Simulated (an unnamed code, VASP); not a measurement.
**One calculation of BiO, two programs**

```
Bi O
1.0
     3.39536    0.00000    0.08562
     0.00000    3.35449    0.00000
    -0.11429    0.00000    4.28167
Bi O
1 1
Direct
  0.00000 0.00000 0.00000
  0.00000 0.00000 0.50000
```

Alike in both runs: functional PBE; k mesh 5 × 8 × 5; occupations gaussian, width 0.2 eV; no spin polarisation.

The unnamed code relaxed the structure, and its values are those at the end. VASP's run is a single point on that final structure, the one shown.

|  | VASP | unnamed code |
| --- | --- | --- |
| version | VASP 6.6.1 | unnamed code |
| potentials or method | VASP PAW PBE potentials, release 64 (Bi_d, O), cutoff 600 eV | scalar-relativistic, plane waves, PAW |
| valence electrons in the cell | 21 | 21 |

|  | VASP | unnamed code | unnamed code less VASP |
| --- | --- | --- | --- |
| gap on the k mesh at the Fermi level (eV) | none | none | - |
| pressure (GPa) | 0.4 | 0.3 | -0.08 |

A gap of «none» marks a metal or a gap that the smearing closes. With one functional, cell and mesh, what is left measures potentials, basis and numerics.

The k mesh is coarse, so the values compare programs but aren't converged. Spin-orbit coupling is off throughout.

How long it took:

- unnamed code: 28 s of wall time on 1 thread of an Arm Neoverse V1, started by `dft run input.yaml --threads 1 --pin off --max-ram 2560MiB --backend cpu --events-out ev --progress --plain --runs-dir out`.

Each time is that of a single run on a shared host, so it is rough. The unnamed code's time covers its whole relaxation, of 10 steps. The unnamed code was a development build.
